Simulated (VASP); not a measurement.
# WSeS in VASP: single point with PBEsol+D4

Aim: the single point of WSeS with PBEsol+D4.

Everything below comes from runs of VASP 6.6.1. Logs are shortened: lines on timing, memory, paths and dates and some standing lists are left out, and cuts for length are marked.

## 1. The cell of the first run

The cell holds a slab with vacuum, 12 atoms: a = 6.324 Å, b = 6.324 Å, c = 24.300 Å, α = 90.00°, β = 90.00°, γ = 120.00°.

## 2. Single point, PBEsol+D4

INCAR reads:

```
ALGO = Normal ; DIPOL = 0.5 0.5 0.373
EDIFF = 1E-7 ; ENCUT = 520
GGA = PS ; IDIPOL = 3
ISIF = 2 ; ISMEAR = 0
IVDW = 13 ; LASPH = T
LCHARG = F ; LDIPOL = T
LREAL = F ; LWAVE = F
NBANDS = 64 ; NELM = 100
PREC = Accurate ; SIGMA = 0.04
```

KPOINTS reads:

```
k-points
0
Gamma
  6 6 1
```

POSCAR reads:

```
WSeS
1.0
    6.3242736569      0.0000000000      0.0000000000
   -3.1621368284      5.4769816474      0.0000000000
    0.0000000000      0.0000000000     24.3000000000
S W Se
4 4 4
Direct
    0.3333333333      0.1666666667      0.3072454236
    0.3333567158      0.6659870892      0.3072144426
    0.8326762139      0.1652991483      0.3072457570
    0.8340446454      0.6660004439      0.3072451695
    0.1659856961      0.3328930320      0.3709548872
    0.1676257619      0.8333524460      0.3709524180
    0.6666793907      0.3326478567      0.3709707680
    0.6664537343      0.8317274719      0.3709533717
    0.3331333984      0.1672671320      0.4417259451
    0.3333635230      0.6659919612      0.4420256243
    0.8320680664      0.1645018733      0.4417300215
    0.8348460818      0.6661930807      0.4417182510
```

Potentials or basis: VASP PAW PBE potentials, release 64 (S, W_sv, Se).

Run with:

```bash
$ cat potpaw_PBE.64/S/POTCAR potpaw_PBE.64/W_sv/POTCAR potpaw_PBE.64/Se/POTCAR > POTCAR
$ mpirun -np 1 vasp_std > vasp.out
```

OUTCAR:

```text
EDIFF = 1E-7
   ENCUT = 520
   GGA = PS
   ISIF = 2
   ISMEAR = 0
   IVDW = 13
   LASPH = T
   LREAL = F
   NELM = 100
   PREC = Accurate

 ion  position               nearest neighbor table
   1  0.333  0.167  0.307-   6 2.39   7 2.39   5 2.39
   2  0.333  0.666  0.307-   6 2.39   8 2.39   5 2.39
   3  0.833  0.165  0.307-   5 2.39   7 2.39   8 2.39
   4  0.834  0.666  0.307-   8 2.39   7 2.39   6 2.39
   5  0.166  0.333  0.371-   2 2.39   3 2.39   1 2.39   9 2.51  11 2.51  10 2.51   7 3.16   6 3.16
                             8 3.16   8 3.16   6 3.16   7 3.17
   6  0.168  0.833  0.371-   2 2.39   1 2.39   4 2.39  12 2.51   9 2.51  10 2.51   7 3.16   5 3.16
                             8 3.16   8 3.16   5 3.16   7 3.17
   7  0.667  0.333  0.371-   3 2.39   1 2.39   4 2.39  12 2.51   9 2.51  11 2.51   6 3.16   5 3.16
                             8 3.16   8 3.17   5 3.17   6 3.17
   8  0.666  0.832  0.371-   2 2.39   4 2.39   3 2.39  11 2.51  12 2.51  10 2.51   7 3.16   6 3.16
                             5 3.16   5 3.16   6 3.16   7 3.17
   9  0.333  0.167  0.442-   5 2.51   7 2.51   6 2.51
  10  0.333  0.666  0.442-   8 2.51   5 2.51   6 2.51
  11  0.832  0.165  0.442-   8 2.51   7 2.51   5 2.51
  12  0.835  0.666  0.442-   6 2.51   7 2.51   8 2.51

  LATTYP: Found a hexagonal cell.
 ALAT       =     6.3242736569
 C/A-ratio  =     3.8423384753

  Lattice vectors:

 A1 = (   6.3242736569,   0.0000000000,   0.0000000000)
 A2 = (  -3.1621368284,   5.4769816474,   0.0000000000)
 A3 = (   0.0000000000,   0.0000000000,  24.3000000000)

Analysis of symmetry for initial positions (statically):
=====================================================================
 Subroutine PRICEL returns:
 Original cell was already a primitive cell.

 Routine SETGRP: Setting up the symmetry group for a
 hexagonal supercell.

 Subroutine GETGRP returns: Found  1 space group operations
 (whereof  1 operations were pure point group operations)
 out of a pool of 24 trial point group operations.

The static configuration has the point symmetry C_1 .

Analysis of symmetry for dynamics (positions and initial velocities):
=====================================================================
 Subroutine PRICEL returns:
 Original cell was already a primitive cell.

 Routine SETGRP: Setting up the symmetry group for a
 hexagonal supercell.

 Subroutine GETGRP returns: Found  1 space group operations
 (whereof  1 operations were pure point group operations)
 out of a pool of 24 trial point group operations.

[... 134 lines left out ...]
     AMIX     =   0.40;   BMIX     =  1.00
     AMIX_MAG =   1.60;   BMIX_MAG =  1.00
  volume/ion in A,a.u.               =      70.14       473.34
  Fermi-wavevector in a.u.,A,eV,Ry     =   0.815392  1.540868  9.046029  0.664864
  Thomas-Fermi vector in A             =   1.925472
   LORBIT       =      0    0 simple, 1 ext, 2 COOP (PROOUT), +10 PAW based schemes
   GGA     = PS    functional components
   LHFCALC =     F    Hartree Fock is set to
   AEXX    =    0.0000 exact exchange contribution
   IVDW    =    13    specifies the selected vdW correction
   LEPSILON=     F    determine dielectric tensor
   LRPA    =     F    only Hartree local field effects (RPA)
 non-spin polarized calculation
 Gauss-broadening in eV      SIGMA  =   0.04
  energy-cutoff  :      520.00
  volume of cell :      841.70
 maximum number of plane-waves:     22728
   NGX = 23   NGY = 23   NGZ = 91

 dipolmoment           0.000000      0.000000      0.000046 electrons x Angstroem

 number of electron     103.9999998 magnetization

 dipolmoment           0.000000      0.000000     -0.132169 electrons x Angstroem

 Free energy of the ion-electron system (eV)
  ---------------------------------------------------
  ext. energy  EPLUGINS =         0.00000000
  ---------------------------------------------------
  free energy    TOTEN  =       -96.77033334 eV

  energy without entropy =      -96.77033334  energy(sigma->0) =      -96.77033334

 E-fermi :  -1.8887     XC(G=0):  -3.3266

 val. band max:       -2.2517596332   @ k =   0.3333   0.3333   0.0000
 cond. band min:      -0.4968136549   @ k =   0.3333   0.3333   0.0000
 fundamental gap:      1.7549459783
 Fermi energy:        -1.8887358275

 k-point     1 :       0.0000    0.0000    0.0000
  band No.  band energies     occupation
      1     -76.0883      2.00000
      2     -76.0699      2.00000
      3     -76.0699      2.00000
      4     -76.0693      2.00000
      5     -40.5292      2.00000
      6     -40.5291      2.00000
[... 1329 lines left out ...]
     63       0.8086      0.00000
     64       1.7317      0.00000

------------------------ aborting loop because EDIFF is reached ----------------------------------------

 vacuum level on the upper side and lower side of the slab       (xc-potential included)        -0.406         0.276

  DFT-D4 for vdW energy calculation

  Edisp (eV):   -2.25938

  FORCE on cell =-STRESS in cart. coord.  units (eV):
  Direction    XX          YY          ZZ          XY          YZ          ZX
  --------------------------------------------------------------------------------------
  -------------------------------------------------------------------------------------
  Total       3.66390     3.66398     0.44950     0.00009    -0.00005     0.00002
  in kB       6.97423     6.97437     0.85562     0.00018    -0.00010     0.00004
  external pressure =        4.93 kB  Pullay stress =        0.00 kB

 VOLUME and BASIS-vectors are now :
 -----------------------------------------------------------------------------
  energy-cutoff  :      520.00
  volume of cell :      841.70
      direct lattice vectors                 reciprocal lattice vectors
     6.324273657  0.000000000  0.000000000     0.158120925  0.091291159  0.000000000
    -3.162136828  5.476981647  0.000000000     0.000000000  0.182582317  0.000000000
     0.000000000  0.000000000 24.300000000     0.000000000  0.000000000  0.041152263

 POSITION                                       TOTAL-FORCE (eV/Angst)
 -----------------------------------------------------------------------------------
      1.58107      0.91283      7.46606         0.001551     -0.003045     -0.016208
      0.00230      3.64760      7.46531         0.000007     -0.000041     -0.018161
      4.74337      0.90534      7.46607         0.001959      0.003022     -0.016253
      3.16874      3.64767      7.46606        -0.003582      0.000204     -0.016170
     -0.00291      1.82325      9.01420         0.025016     -0.001362     -0.039552
     -1.57506      4.56426      9.01414        -0.013410     -0.021085     -0.039342
      3.16438      1.82191      9.01459         0.000242     -0.000252     -0.061925
      1.58480      4.55536      9.01417        -0.011676      0.022380     -0.039436
      1.57791      0.91612     10.73394         0.040285     -0.039546      0.084052
      0.00232      3.64763     10.74122        -0.000502      0.000110     -0.006112
      4.74205      0.90097     10.73404         0.014411      0.054061      0.082823
      3.17320      3.64873     10.73375        -0.054302     -0.014446      0.086283
 -----------------------------------------------------------------------------------
    total drift:                                0.000188     -0.000320     -0.000195

  FREE ENERGIE OF THE ION-ELECTRON SYSTEM (eV)
  ---------------------------------------------------
  free  energy   TOTEN  =       -99.0297122065 eV

  energy  without entropy=      -99.0297122065  energy(sigma->0) =      -99.02971221

 vacuum level on the upper side and lower side of the slab         2.733         3.426
```

Wall time 48 min (1 thread of Intel Xeon Platinum 8259CL at 2.50GHz (Skylake/Cascade Lake), shared host); peak memory 1.4 GiB.

What came out:

```
Free energy                : -99.0297 eV
Largest force              : 0.103 eV/Å
Band gap on the k mesh     : 1.75 eV
Dispersion energy per atom : -0.188 eV
```

Forces on the atoms (eV/Å):
```
S    0.002 -0.003 -0.016
S    0.000  0.000 -0.018
S    0.002  0.003 -0.016
S   -0.004  0.000 -0.016
W    0.025 -0.001 -0.040
W   -0.013 -0.021 -0.039
W    0.000  0.000 -0.062
W   -0.012  0.022 -0.039
Se   0.040 -0.040  0.084
Se  -0.001  0.000 -0.006
Se   0.014  0.054  0.083
Se  -0.054 -0.014  0.086
```

Caveat: the PAW data sets were made with another functional, which shifts forces and pressure a little; spin-orbit coupling is left out, which moves the levels of the heavy elements.
